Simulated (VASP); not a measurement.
# Ta (I4/mmm) in VASP: a series of runs

Ta is run at these levels: PBEsol; tasks: single point.

Everything below comes from runs of VASP 6.6.1. Logs are shortened: lines on timing, memory, paths and dates and some standing lists are left out, and cuts for length are marked.

## Step 1: The cell of the first run

The structure is tetragonal, space group I4/mmm (No. 139). Conventional cell: a = 3.345 Å, b = 3.345 Å, c = 3.219 Å, α = 90.00°, β = 90.00°, γ = 90.00°. Ta (site symmetry 4/mmm) has 14 Ta at 2.86 to 3.34 Å within 3.8 Å.

## Step 2: Single point, PBEsol

INCAR reads:

```
PREC = Accurate ; ENCUT = 500
EDIFF = 1E-6 ; ISMEAR = -1
SIGMA = 0.1 ; LREAL = False
LASPH = True ; NELM = 120
ALGO = Normal ; ISIF = 2
LWAVE = False ; LCHARG = True
GGA = PS ; LELF = True
LVHAR = True ; NBANDS = 12
GGA_COMPAT = False
```

KPOINTS reads:

```
Automatic mesh
0
Gamma
  13 13 13
```

POSCAR reads:

```
Ta
1.0
   -1.6724525619      1.6724525619      1.6097355908
    1.6724525619     -1.6724525619      1.6097355908
    1.6724525619      1.6724525619     -1.6097355908
Ta
1
Direct
    0.0000000000      0.0000000000      0.0000000000
```

Potentials or basis: VASP PAW PBE potentials, release 64 (Ta_pv).

Run with:

```
$ cat potpaw_PBE.64/Ta_pv/POTCAR > POTCAR
$ mpirun -np 1 vasp_std > vasp.out
```

OUTCAR:

```text
PREC = Accurate
   ENCUT = 500
   EDIFF = 1E-6
   ISMEAR = -1
   LREAL = False
   LASPH = True
   NELM = 120
   ISIF = 2
   GGA = PS

 ion  position               nearest neighbor table
   1  0.000  0.000  0.000-

  LATTYP: Found a body centered tetragonal cell.
 ALAT       =     3.3449051238
 C/A-ratio  =     0.9625000000

  Lattice vectors:

 A1 = (  -1.6724525619,   1.6724525619,   1.6097355908)
 A2 = (   1.6724525619,  -1.6724525619,   1.6097355908)
 A3 = (   1.6724525619,   1.6724525619,  -1.6097355908)

Analysis of symmetry for initial positions (statically):
=====================================================================
 Subroutine PRICEL returns:
 Original cell was already a primitive cell.

 Routine SETGRP: Setting up the symmetry group for a
 body centered tetragonal supercell.

 Subroutine GETGRP returns: Found 16 space group operations
 (whereof 16 operations were pure point group operations)
 out of a pool of 16 trial point group operations.

The static configuration has the point symmetry D_4h.

Analysis of symmetry for dynamics (positions and initial velocities):
=====================================================================
 Subroutine PRICEL returns:
 Original cell was already a primitive cell.

 Routine SETGRP: Setting up the symmetry group for a
 body centered tetragonal supercell.

 Subroutine GETGRP returns: Found 16 space group operations
 (whereof 16 operations were pure point group operations)
 out of a pool of 16 trial point group operations.

The dynamic configuration has the point symmetry D_4h.

 Subroutine INISYM returns: Found 16 space group operations
 (whereof 16 operations are pure point group operations),
 and found     1 'primitive' translations

----------------------------------------------------------------------------------------

                                     Primitive cell

  volume of cell :      18.0104

  direct lattice vectors                    reciprocal lattice vectors
    -1.672452562  1.672452562  1.609735591     0.000000000  0.298962142  0.310610017
     1.672452562 -1.672452562  1.609735591     0.298962142  0.000000000  0.310610017
     1.672452562  1.672452562 -1.609735591     0.298962142  0.298962142  0.000000000

  length of vectors
     2.861021464  2.861021464  2.861021464     0.431111291  0.431111291  0.422796316

  position of ions in fractional coordinates (direct lattice)
     0.000000000  0.000000000  0.000000000

  ion indices of the primitive-cell ions
   primitive index   ion index
                 1           1

----------------------------------------------------------------------------------------

 KPOINTS: Automatic mesh

Automatic generation of k-mesh.
 Grid dimensions read from file:
 generate k-points for:   13   13   13

 Generating k-lattice:

  Cartesian coordinates                     Fractional coordinates (reciprocal lattice)
     0.000000000  0.022997088  0.023893078     0.076923077 -0.000000000  0.000000000
     0.022997088  0.000000000  0.023893078    -0.000000000  0.076923077  0.000000000
     0.022997088  0.022997088  0.000000000     0.000000000  0.000000000  0.076923077

  Length of vectors
     0.033162407  0.033162407  0.032522794

  Shift w.r.t. Gamma in fractional coordinates (k-lattice)
     0.000000000  0.000000000  0.000000000

 Subroutine IBZKPT returns following result:
 ===========================================

 Found    196 irreducible k-points:

 Following reciprocal coordinates:
            Coordinates               Weight
  0.000000  0.000000  0.000000      1.000000
  0.076923  0.000000 -0.000000      8.000000
  0.153846  0.000000 -0.000000      8.000000
  0.230769  0.000000  0.000000      8.000000
  0.307692  0.000000 -0.000000      8.000000
  0.384615  0.000000 -0.000000      8.000000
[... 16 lines left out ...]
  0.384615  0.153846  0.000000     16.000000
  0.461538  0.153846 -0.000000     16.000000
 [... further k-points ...]
   k-points           NKPTS =    196   k-points in BZ     NKDIM =    196   number of bands    NBANDS=     12
   number of dos      NEDOS =    301   number of ions     NIONS =      1
   total plane-waves  NPLWV =  13824
   dimension x,y,z NGX =    24 NGY =   24 NGZ =   24
   dimension x,y,z NGXF=    48 NGYF=   48 NGZF=   48
   ions per type =               1
   NGX,Y,Z   is equivalent  to a cutoff of  13.95, 13.95, 13.95 a.u.
   NGXF,Y,Z  is equivalent  to a cutoff of  27.89, 27.89, 27.89 a.u.
 SYSTEM =  unknown system
   PREC   = accura    normal or accurate (medium, high low for compatibility)
   ISTART =      0    job   : 0-new  1-cont  2-samecut
   ICHARG =      2    charge: 1-file 2-atom 10-const
   ISPIN  =      1    spin polarized calculation?
   LNONCOLLINEAR =      F non collinear calculations
   LSORBIT =      F    spin-orbit coupling
   LASPH  =      T    aspherical Exc in radial PAW
   ENCUT  =  500.0 eV  36.75 Ry    6.06 a.u.   5.22  5.22  5.22*2*pi/ulx,y,z
   NELM   =    120;   NELMIN=  2; NELMDL= -5     # of ELM steps
   EDIFF  = 0.1E-05   stopping-criterion for ELM
   LREAL  =      F    real-space projection
   EDIFFG = 0.1E-04   stopping-criterion for IOM
   NSW    =      0    number of steps for IOM
   IBRION =     -1    ionic relax: 0-MD 1-quasi-New 2-CG
   NFREE  =      0    steps in history (QN), initial steepest desc. (CG)
   ISIF   =      2    stress and relaxation
   ISYM   =      2    0-nonsym 1-usesym 2-fastsym
   POTIM  = 0.5000    time-step for ionic-motion
   TEBEG  =    0.0;   TEEND  =   0.0 temperature during run
   PSTRESS=    0.0 pullay stress
   NELECT =      11.0000    total number of electrons
   NUPDOWN=      -1.0000    fix difference up-down
   EMIN   =  10.00;   EMAX   =-10.00  energy-range for DOS
   EFERMI =   0.00;   METHOD = LEGACY
   ISMEAR =    -1;   SIGMA  =   0.10  broadening in eV -4-tet -1-fermi 0-gaus
   EFERMI_NEDOS =   21; number of points for ismear=-14 and -15
   IALGO  =     38    algorithm
   IMIX   =      4    mixing-type and parameters
     AMIX     =   0.40;   BMIX     =  1.00
     AMIX_MAG =   1.60;   BMIX_MAG =  1.00
  volume/ion in A,a.u.               =      18.01       121.54
  Fermi-wavevector in a.u.,A,eV,Ry     =   1.388988  2.624806 26.249534  1.929286
  Thomas-Fermi vector in A             =   2.513061
   LORBIT       =      0    0 simple, 1 ext, 2 COOP (PROOUT), +10 PAW based schemes
   GGA     = PS    functional components
   LHFCALC =     F    Hartree Fock is set to
   AEXX    =    0.0000 exact exchange contribution
   IVDW    =     0    specifies the selected vdW correction
   LEPSILON=     F    determine dielectric tensor
   LRPA    =     F    only Hartree local field effects (RPA)
 non-spin polarized calculation
  energy-cutoff  :      500.00
  volume of cell :       18.01
 maximum number of plane-waves:       474
 NGX is ok and might be reduce to    24

 number of electron      11.0000001 magnetization

 Free energy of the ion-electron system (eV)
  ---------------------------------------------------
  ext. energy  EPLUGINS =         0.00000000
  ---------------------------------------------------
  free energy    TOTEN  =       -12.56348487 eV

  energy without entropy =      -12.51879334  energy(sigma->0) =      -12.54113911

 E-fermi :   5.3280     XC(G=0): -12.7289

 val. band max:        5.3269566104   @ k =  -0.1538   0.2308   0.1538
 cond. band min:       5.3332860045   @ k =  -0.1538  -0.3846   0.0769
 fundamental gap:      0.0063293941
 Fermi energy:         5.3279613323

 k-point     1 :       0.0000    0.0000    0.0000
  band No.  band energies     occupation
      1     -27.7086      2.00000
      2     -27.7086      2.00000
      3     -27.6995      2.00000
      4      -2.6077      2.00000
      5       5.7260      0.03668
      6       6.2200      0.00027
      7       6.2200      0.00027
      8       8.9538      0.00000
      9       9.6376      0.00000
     10      20.1443      0.00000
     11      20.1443      0.00000
     12      20.8517      0.00000

 k-point     2 :       0.0769    0.0000   -0.0000
  band No.  band energies     occupation
      1     -27.7776      2.00000
      2     -27.7318      2.00000
      3     -27.7052      2.00000
      4      -2.3399      2.00000
      5       5.6970      0.04871
      6       6.1517      0.00053
      7       6.3304      0.00009
      8       8.8993      0.00000
      9       9.4414      0.00000
     10      19.9802      0.00000
     11      20.5657      0.00000
     12      20.6202      0.00000

 k-point     3 :       0.1538    0.0000   -0.0000
  band No.  band energies     occupation
      1     -27.9769      2.00000
      2     -27.7956      2.00000
      3     -27.7091      2.00000
      4      -1.5908      2.00000
      5       5.3191      1.04452
      6       5.8523      0.01051
      7       7.0185      0.00000
      8       8.7565      0.00000
      9       9.2828      0.00000
     10      19.9790      0.00000
     11      21.1295      0.00000
     12      21.9596      0.00000
[... 286 lines left out ...]
 k-point    23 :       0.3846    0.1538    0.0000
  band No.  band energies     occupation
      1     -28.7897      2.00000
      2     -28.1808      2.00000
      3     -27.8117      2.00000
      4       1.6526      2.00000
      5       3.7830      2.00000
      6       5.8191      0.01462
      7       9.0595      0.00000
      8      10.7239      0.00000
      9      13.9082      0.00000
     10      16.1052      0.00000
     11      18.6292      0.00000
     12      19.9942      0.00000

 k-point    24 :       0.4615    0.1538   -0.0000
  band No.  band energies     occupation
      1     -28.7850      2.00000
      2     -28.1831      2.00000
      3     -27.8069      2.00000
      4       1.6573      2.00000
      5       3.8019      2.00000
      6       5.8018      0.01736
      7       9.0907      0.00000
      8      10.5028      0.00000
      9      13.9832      0.00000
     10      16.1515      0.00000
     11      18.7699      0.00000
     12      19.9948      0.00000

 [... further k-points ...]

------------------------ aborting loop because EDIFF is reached ----------------------------------------

  FORCE on cell =-STRESS in cart. coord.  units (eV):
  Direction    XX          YY          ZZ          XY          YZ          ZX
  --------------------------------------------------------------------------------------
  -------------------------------------------------------------------------------------
  Total       -0.5096054     -0.5096054     -0.0504954      0.0000000      0.0000000      0.0000000
  in kB      -45.3338321    -45.3338321     -4.4920057      0.0000000      0.0000000      0.0000000
  external PRESSURE =     -31.7198900 kB  Pullay stress =       0.0000000 kB

 VOLUME and BASIS-vectors are now :
 -----------------------------------------------------------------------------
  energy-cutoff  :      500.00
  volume of cell :       18.01
      direct lattice vectors                 reciprocal lattice vectors
    -1.672452562  1.672452562  1.609735591     0.000000000  0.298962142  0.310610017
     1.672452562 -1.672452562  1.609735591     0.298962142  0.000000000  0.310610017
     1.672452562  1.672452562 -1.609735591     0.298962142  0.298962142  0.000000000

 POSITION                                       TOTAL-FORCE (eV/Angst)
 -----------------------------------------------------------------------------------
      0.00000      0.00000      0.00000        -0.000000      0.000000      0.000000
 -----------------------------------------------------------------------------------
    total drift:                                0.000000      0.000000     -0.000000

  FREE ENERGIE OF THE ION-ELECTRON SYSTEM (eV)
  ---------------------------------------------------
  free  energy   TOTEN  =       -12.5634848696 eV

  energy  without entropy=      -12.5187933420  energy(sigma->0) =      -12.54113911
```

Wall time 22 s (1 thread of Intel Xeon (Emerald Rapids), shared host); peak memory 0.17 GiB.

What came out:

```
Free energy            : -12.5635 eV
Pressure               : -3.2 GPa
Band gap on the k mesh : zero (an odd number of electrons rules out a gap without spin polarisation)
```

Stress tensor (GPa, compression positive):
```
-4.53  0.00  0.00
 0.00 -4.53  0.00
 0.00  0.00 -0.45
```

Caveat: the cell stands under tension; the PAW data sets were made with another functional, which shifts forces and pressure a little; spin-orbit coupling is left out, which moves the levels of the heavy elements.

## Step 3: Single point, PBEsol

INCAR reads:

```
ALGO = Normal
EDIFF = 1E-6
ENCUT = 500
GGA = PS
GGA_COMPAT = False
ISIF = 2
ISMEAR = -1
LASPH = True
LCHARG = True
LELF = True
LREAL = False
LVHAR = True
LWAVE = False
NBANDS = 12
NELM = 120
PREC = Accurate
SIGMA = 0.1
```

KPOINTS reads:

```
k-points
0
Gamma
  13 13 13
```

POSCAR reads:

```
Ta
1.0
   -1.6311404298      1.6311404298      1.6923081959
    1.6311404298     -1.6311404298      1.6923081959
    1.6311404298      1.6311404298     -1.6923081959
Ta
1
Direct
    0.0000000000      0.0000000000      0.0000000000
```

Potentials or basis: VASP PAW PBE potentials, release 64 (Ta_pv).

Run with:

```
$ cat potpaw_PBE.64/Ta_pv/POTCAR > POTCAR
$ mpirun -np 1 vasp_std > vasp.out
```

It took 22 s on 1 thread of Intel Xeon (Emerald Rapids), shared host; peak memory 0.17 GiB.

The run converged. Its results:

| Property | Result |
| --- | --- |
| Free energy | -12.5637 eV |
| Pressure | -3.2 GPa |
| Band gap on the k mesh | zero (an odd number of electrons rules out a gap without spin polarisation) |

Stress tensor (GPa, compression positive):
```
-1.81  0.00  0.00
 0.00 -1.81  0.00
 0.00  0.00 -6.03
```

Levels at points of the mesh, in eV from the Fermi level:
| k point | band 3 | band 4 | band 5 | band 6 | band 7 | band 8 |
| --- | --- | --- | --- | --- | --- | --- |
| (0.00, 0.00, 0.00) | -33.03 | -7.93 | 0.58 | 0.58 | 1.03 | 3.66 |

Caveat: the cell stands under tension; the PAW data sets were made with another functional, which shifts forces and pressure a little; spin-orbit coupling is left out, which moves the levels of the heavy elements.

The gap in the log of VASP goes by the Fermi energy; the results here count the filled bands.